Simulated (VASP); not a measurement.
# Si16HC15 (a cell with a defect) in VASP: single point with PBE

Aim: the single point of Si16HC15 (a cell with a defect) with PBE.

All numbers are computed with VASP 6.6.1; they aren't measurements. Logs are shortened: lines on timing, memory, paths and dates and some standing lists are left out, and cuts for length are marked.

**1. The cell of the first run**

The cell holds a defect, 32 atoms: a = 7.586 Å, b = 7.586 Å, c = 7.586 Å, α = 109.47°, β = 109.47°, γ = 109.47°.

**2. Single point, PBE**

The input, INCAR:

```
SYSTEM = Si16HC15
  PREC = Accurate
  ENCUT = 520
  EDIFF = 1E-6
  ISMEAR = -1
  SIGMA = 0.01
  LREAL = Auto
  LASPH = .TRUE.
  NELM = 120
  ALGO = Normal
  ISIF = 2
  LWAVE = .FALSE.
  LCHARG = .FALSE.
  GGA = PE
  NELECT = 124.0
  NBANDS = 84
  GGA_COMPAT = .FALSE.
```

The input, KPOINTS:

```
Automatic mesh
0
Gamma
  2 2 2
  0.5 0.5 0.5
```

The input, POSCAR:

```
Si16HC15
1.0
   -4.3797049987      4.3797049987     -4.3797049987
    4.3797049987      4.3797049987      4.3797049987
    4.3797049987     -4.3797049987     -4.3797049987
Si C H
16 15 1
Direct
    0.0000000000      0.0000000000      0.7500000000
    0.0000000000      0.2500000000      0.5000000000
    0.0000000000      0.5000000000      0.2500000000
    0.0000000000      0.7500000000      0.0000000000
    0.2500000000      0.0000000000      0.5000000000
    0.2500000000      0.2500000000      0.2500000000
    0.2500000000      0.5000000000      0.0000000000
    0.2500000000      0.7500000000      0.7500000000
    0.5000000000      0.0000000000      0.2500000000
    0.5000000000      0.2500000000      0.0000000000
    0.5000000000      0.5000000000      0.7500000000
    0.5000000000      0.7500000000      0.5000000000
    0.7500000000      0.0000000000      0.0000000000
    0.7500000000      0.2500000000      0.7500000000
    0.7500000000      0.5000000000      0.5000000000
    0.7500000000      0.7500000000      0.2500000000
    0.0000000000      0.0000000000      0.0000000000
    0.0000000000      0.2500000000      0.7500000000
    0.0000000000      0.5000000000      0.5000000000
    0.0000000000      0.7500000000      0.2500000000
    0.2500000000      0.0000000000      0.7500000000
    0.2500000000      0.2500000000      0.5000000000
    0.2500000000      0.5000000000      0.2500000000
    0.2500000000      0.7500000000      0.0000000000
    0.5000000000      0.0000000000      0.5000000000
    0.5000000000      0.5000000000      0.0000000000
    0.5000000000      0.7500000000      0.7500000000
    0.7500000000      0.0000000000      0.2500000000
    0.7500000000      0.2500000000      0.0000000000
    0.7500000000      0.5000000000      0.7500000000
    0.7500000000      0.7500000000      0.5000000000
    0.5000000000      0.2500000000      0.2500000000
```

Potentials or basis: VASP PAW PBE potentials, release 64 (Si, C, H).

Started as:

```bash
$ cat potpaw_PBE.64/Si/POTCAR potpaw_PBE.64/C/POTCAR potpaw_PBE.64/H/POTCAR > POTCAR
$ mpirun -np 1 vasp_std > vasp.out
```

OUTCAR:

```text
SYSTEM = Si16HC15
   PREC = Accurate
   ENCUT = 520
   EDIFF = 1E-6
   ISMEAR = -1
   LREAL = Auto
   LASPH = .TRUE.
   NELM = 120
   ISIF = 2
   GGA = PE
   NELECT = 124.0

 ion  position               nearest neighbor table
   1  0.000  0.000  0.750-  17 1.90  18 1.90  21 1.90  31 1.90   8 3.10  13 3.10  14 3.10   2 3.10
                             4 3.10   5 3.10   6 3.10  16 3.10  10 3.10   7 3.10  15 3.10  12 3.10
   2  0.000  0.250  0.500-  18 1.90  19 1.90  22 1.90  28 1.90   7 3.10  14 3.10  15 3.10   1 3.10
                             3 3.10   5 3.10   6 3.10  13 3.10  11 3.10   8 3.10  16 3.10   9 3.10
   3  0.000  0.500  0.250-  19 1.90  20 1.90  23 1.90  29 1.90   8 3.10  15 3.10  16 3.10   2 3.10
                             4 3.10   6 3.10   7 3.10  14 3.10  12 3.10   5 3.10  13 3.10  10 3.10
   4  0.000  0.750  0.000-  17 1.90  20 1.90  24 1.90  30 1.90   8 3.10  13 3.10  16 3.10   1 3.10
                             3 3.10   5 3.10   7 3.10  15 3.10   9 3.10   6 3.10  14 3.10  11 3.10
   5  0.250  0.000  0.500-  20 1.90  21 1.90  22 1.90  25 1.90   9 3.10  10 3.10  12 3.10   1 3.10
                             2 3.10   6 3.10   8 3.10   4 3.10  14 3.10  11 3.10   3 3.10  16 3.10
   6  0.250  0.250  0.250-  17 1.90  22 1.90  23 1.90  32 1.90   9 3.10  10 3.10  11 3.10   2 3.10
                             3 3.10   5 3.10   7 3.10   1 3.10  15 3.10  12 3.10   4 3.10  13 3.10
   7  0.250  0.500  0.000-  18 1.90  23 1.90  24 1.90  26 1.90  10 3.10  11 3.10  12 3.10   3 3.10
                             4 3.10   6 3.10   8 3.10   2 3.10  16 3.10   9 3.10   1 3.10  14 3.10
   8  0.250  0.750  0.750-  19 1.90  21 1.90  24 1.90  27 1.90   9 3.10  11 3.10  12 3.10   1 3.10
                             4 3.10   5 3.10   7 3.10   3 3.10  13 3.10  10 3.10   2 3.10  15 3.10
   9  0.500  0.000  0.250-  24 1.90  25 1.90  28 1.90  32 1.90  13 3.10  14 3.10  16 3.10   5 3.10
[... 17 lines left out ...]
  19  0.000  0.500  0.500-   2 1.90   3 1.90   8 1.90  15 1.90
  20  0.000  0.750  0.250-   3 1.90   4 1.90   5 1.90  16 1.90
  21  0.250  0.000  0.750-   1 1.90   5 1.90   8 1.90  10 1.90
  22  0.250  0.250  0.500-   2 1.90   5 1.90   6 1.90  11 1.90
[... 8 lines left out ...]
  31  0.750  0.750  0.500-   1 1.90  12 1.90  15 1.90  16 1.90
  32  0.500  0.250  0.250-   6 1.90   9 1.90  10 1.90  15 1.90

  LATTYP: Found a body centered cubic cell.
 ALAT       =     8.7594099974

  Lattice vectors:

 A1 = (  -4.3797049987,   4.3797049987,  -4.3797049987)
 A2 = (   4.3797049987,   4.3797049987,   4.3797049987)
 A3 = (   4.3797049987,  -4.3797049987,  -4.3797049987)

Analysis of symmetry for initial positions (statically):
=====================================================================
 Subroutine PRICEL returns:
 Original cell was already a primitive cell.

 Routine SETGRP: Setting up the symmetry group for a
 body centered cubic supercell.

 Subroutine GETGRP returns: Found 24 space group operations
 (whereof  2 operations were pure point group operations)
 out of a pool of 48 trial point group operations.

The static configuration has the point symmetry C_1h.
 The point group associated with its full space group is T_d .

Analysis of symmetry for dynamics (positions and initial velocities):
=====================================================================
 Subroutine PRICEL returns:
 Original cell was already a primitive cell.

 Routine SETGRP: Setting up the symmetry group for a
 body centered cubic supercell.

 Subroutine GETGRP returns: Found 24 space group operations
 (whereof  2 operations were pure point group operations)
 out of a pool of 48 trial point group operations.

The dynamic configuration has the point symmetry C_1h.
 The point group associated with its full space group is T_d .

 Subroutine INISYM returns: Found 24 space group operations
 (whereof  2 operations are pure point group operations),
 and found     1 'primitive' translations

----------------------------------------------------------------------------------------

                                     Primitive cell

  volume of cell :     336.0428

  direct lattice vectors                    reciprocal lattice vectors
    -4.379704999  4.379704999 -4.379704999     0.000000000  0.114162940 -0.114162940
     4.379704999  4.379704999  4.379704999     0.114162940  0.114162940  0.000000000
     4.379704999 -4.379704999 -4.379704999     0.114162940  0.000000000 -0.114162940

  length of vectors
     7.585871580  7.585871580  7.585871580     0.161450778  0.161450778  0.161450778

  position of ions in fractional coordinates (direct lattice)
     0.000000000  0.000000000  0.750000000
     0.000000000  0.250000000  0.500000000
     0.000000000  0.500000000  0.250000000
     0.000000000  0.750000000  0.000000000
     0.250000000  0.000000000  0.500000000
     0.250000000  0.250000000  0.250000000
[... 24 lines left out ...]
     0.750000000  0.750000000  0.500000000
     0.500000000  0.250000000  0.250000000

  ion indices of the primitive-cell ions
   primitive index   ion index
                 1           1
                 2           2
                 3           3
                 4           4
                 5           5
                 6           6
[... 24 lines left out ...]
                31          31
                32          32

----------------------------------------------------------------------------------------

 KPOINTS: Automatic mesh

Automatic generation of k-mesh.
 Grid dimensions read from file:
 generate k-points for:    2    2    2

 Generating k-lattice:

  Cartesian coordinates                     Fractional coordinates (reciprocal lattice)
     0.000000000  0.057081470 -0.057081470     0.500000000  0.000000000  0.000000000
     0.057081470  0.057081470  0.000000000     0.000000000  0.500000000  0.000000000
     0.057081470  0.000000000 -0.057081470     0.000000000  0.000000000  0.500000000

  Length of vectors
     0.080725389  0.080725389  0.080725389

  Shift w.r.t. Gamma in fractional coordinates (k-lattice)
     0.500000000  0.500000000  0.500000000

 Subroutine IBZKPT returns following result:
 ===========================================

 Found      2 irreducible k-points:

 Following reciprocal coordinates:
            Coordinates               Weight
  0.250000  0.250000  0.250000      2.000000
 -0.250000  0.250000  0.250000      6.000000
   k-points           NKPTS =      2   k-points in BZ     NKDIM =      2   number of bands    NBANDS=     84
   number of dos      NEDOS =    301   number of ions     NIONS =     32
   total plane-waves  NPLWV = 175616
   dimension x,y,z NGX =    56 NGY =   56 NGZ =   56
   dimension x,y,z NGXF=   112 NGYF=  112 NGZF=  112
   ions per type =              16  15   1
   NGX,Y,Z   is equivalent  to a cutoff of  12.27, 12.27, 12.27 a.u.
   NGXF,Y,Z  is equivalent  to a cutoff of  24.55, 24.55, 24.55 a.u.
 SYSTEM =  Si16HC15
   PREC   = accura    normal or accurate (medium, high low for compatibility)
   ISTART =      0    job   : 0-new  1-cont  2-samecut
   ICHARG =      2    charge: 1-file 2-atom 10-const
   ISPIN  =      1    spin polarized calculation?
   LNONCOLLINEAR =      F non collinear calculations
   LSORBIT =      F    spin-orbit coupling
   LASPH  =      T    aspherical Exc in radial PAW
   ENCUT  =  520.0 eV  38.22 Ry    6.18 a.u.  14.10 14.10 14.10*2*pi/ulx,y,z
   NELM   =    120;   NELMIN=  2; NELMDL= -5     # of ELM steps
   EDIFF  = 0.1E-05   stopping-criterion for ELM
   LREAL  =      T    real-space projection
   EDIFFG = 0.1E-04   stopping-criterion for IOM
   NSW    =      0    number of steps for IOM
   IBRION =     -1    ionic relax: 0-MD 1-quasi-New 2-CG
   NFREE  =      0    steps in history (QN), initial steepest desc. (CG)
   ISIF   =      2    stress and relaxation
   ISYM   =      2    0-nonsym 1-usesym 2-fastsym
   POTIM  = 0.5000    time-step for ionic-motion
   TEBEG  =    0.0;   TEEND  =   0.0 temperature during run
   PSTRESS=    0.0 pullay stress
   NELECT =     124.0000    total number of electrons
   NUPDOWN=      -1.0000    fix difference up-down
   EMIN   =  10.00;   EMAX   =-10.00  energy-range for DOS
   EFERMI =   0.00;   METHOD = LEGACY
   ISMEAR =    -1;   SIGMA  =   0.01  broadening in eV -4-tet -1-fermi 0-gaus
   EFERMI_NEDOS =   21; number of points for ismear=-14 and -15
   IALGO  =     38    algorithm
   IMIX   =      4    mixing-type and parameters
     AMIX     =   0.40;   BMIX     =  1.00
     AMIX_MAG =   1.60;   BMIX_MAG =  1.00
  volume/ion in A,a.u.               =      10.50        70.87
  Fermi-wavevector in a.u.,A,eV,Ry     =   1.174223  2.218959 18.759704  1.378799
  Thomas-Fermi vector in A             =   2.310623
   LORBIT       =      0    0 simple, 1 ext, 2 COOP (PROOUT), +10 PAW based schemes
   GGA     = PE    functional components
[... 5 lines left out ...]
 non-spin polarized calculation
  energy-cutoff  :      520.00
  volume of cell :      336.04
 maximum number of plane-waves:      9092
   NGX = 29   NGY = 29   NGZ = 29

 number of electron     123.9999989 magnetization

 Free energy of the ion-electron system (eV)
  ---------------------------------------------------
  ext. energy  EPLUGINS =         0.00000000
  ---------------------------------------------------
  free energy    TOTEN  =      -238.64048966 eV

  energy without entropy =     -238.62697282  energy(sigma->0) =     -238.63373124

 E-fermi :   9.1946     XC(G=0): -11.2024

 val. band max:        8.8680773157   @ k =  -0.2500   0.2500   0.2500
 cond. band min:       9.2107216359   @ k =  -0.2500   0.2500   0.2500
 fundamental gap:      0.3426443202
 Fermi energy:         9.1946273007

 k-point     1 :       0.2500    0.2500    0.2500
  band No.  band energies     occupation
      1      -6.2559      2.00000
      2      -6.2559      2.00000
      3      -6.2559      2.00000
      4      -5.9974      2.00000
      5      -3.5812      2.00000
      6      -3.5812      2.00000
[... 66 lines left out ...]
     73      11.5885      0.00000
     74      11.8962      0.00000

 k-point     2 :      -0.2500    0.2500    0.2500
  band No.  band energies     occupation
      1      -6.9733      2.00000
      2      -5.5063      2.00000
      3      -5.5063      2.00000
      4      -5.4826      2.00000
      5      -5.2415      2.00000
      6      -4.2620      2.00000
[... 66 lines left out ...]
     73      13.2048      0.00000
     74      13.3098      0.00000
 [bands above 74 left out]

------------------------ aborting loop because EDIFF is reached ----------------------------------------

  FORCE on cell =-STRESS in cart. coord.  units (eV):
  Direction    XX          YY          ZZ          XY          YZ          ZX
  --------------------------------------------------------------------------------------
  -------------------------------------------------------------------------------------
  Total      -10.6131215    -10.6131215    -10.6131215     -0.0000000      0.0000000      0.0000000
  in kB      -50.6010060    -50.6010060    -50.6010060     -0.0000000      0.0000000      0.0000000
  external PRESSURE =     -50.6010060 kB  Pullay stress =       0.0000000 kB

 VOLUME and BASIS-vectors are now :
 -----------------------------------------------------------------------------
  energy-cutoff  :      520.00
  volume of cell :      336.04
      direct lattice vectors                 reciprocal lattice vectors
    -4.379704999  4.379704999 -4.379704999     0.000000000  0.114162940 -0.114162940
     4.379704999  4.379704999  4.379704999     0.114162940  0.114162940  0.000000000
     4.379704999 -4.379704999 -4.379704999     0.114162940  0.000000000 -0.114162940

 POSITION                                       TOTAL-FORCE (eV/Angst)
 -----------------------------------------------------------------------------------
      3.28478     -3.28478     -3.28478         0.072501      0.072501     -0.153474
      3.28478     -1.09493     -1.09493         0.072501     -0.072501      0.153474
      3.28478      1.09493      1.09493         0.072501     -0.153474      0.072501
      3.28478      3.28478      3.28478         0.072501      0.153474     -0.072501
      1.09493     -1.09493     -3.28478        -0.072501      0.153474      0.072501
      1.09493      1.09493     -1.09493         0.960561     -0.960561      0.960561
[... 24 lines left out ...]
      2.18985      4.37970     -2.18985        -0.200664     -0.200664      0.317134
      0.00000      2.18985     -2.18985        -0.000000     -0.000000     -0.000000
 -----------------------------------------------------------------------------------
    total drift:                                0.000007      0.000007     -0.000007

  FREE ENERGIE OF THE ION-ELECTRON SYSTEM (eV)
  ---------------------------------------------------
  free  energy   TOTEN  =      -238.6404896607 eV

  energy  without entropy=     -238.6269728189  energy(sigma->0) =     -238.63373124
```

It took 1.7 min on 1 thread of Intel Xeon 8481C, shared host; peak memory 0.41 GiB.

Results:

| Property | Result |
| --- | --- |
| Free energy | -238.6405 eV |
| Largest force | 1.664 eV/Å |

Forces on the atoms (eV/Å):
```
Si   0.073  0.073 -0.153
Si   0.073 -0.073  0.153
Si   0.073 -0.153  0.073
Si   0.073  0.153 -0.073
Si  -0.073  0.153  0.073
Si   0.961 -0.961  0.961
Si  -0.073 -0.073 -0.153
Si   0.153  0.073 -0.073
Si  -0.961 -0.961 -0.961
Si  -0.961  0.961  0.961
Si  -0.153  0.073  0.073
Si  -0.153 -0.073 -0.073
Si   0.153 -0.073  0.073
Si  -0.073  0.073  0.153
Si   0.961  0.961 -0.961
Si  -0.073 -0.153 -0.073
C   -0.317  0.201 -0.201
C    0.000  0.000  0.000
C   -0.317 -0.201  0.201
C    0.000  0.000  0.000
C    0.201 -0.317 -0.201
C   -0.201  0.201 -0.317
C   -0.201  0.317 -0.201
C    0.201  0.201  0.317
C    0.317  0.201  0.201
C    0.317 -0.201 -0.201
C    0.000  0.000  0.000
C    0.201  0.317  0.201
C    0.201 -0.201 -0.317
C   -0.201 -0.317  0.201
C   -0.201 -0.201  0.317
H    0.000  0.000  0.000
```

Caveat: the k points lie up to 0.51 Å⁻¹ apart; the cell carries a net charge on a neutralising background, which shifts energy and pressure; the cell is charged against a uniform background, so pressure and absolute levels hang on convention.
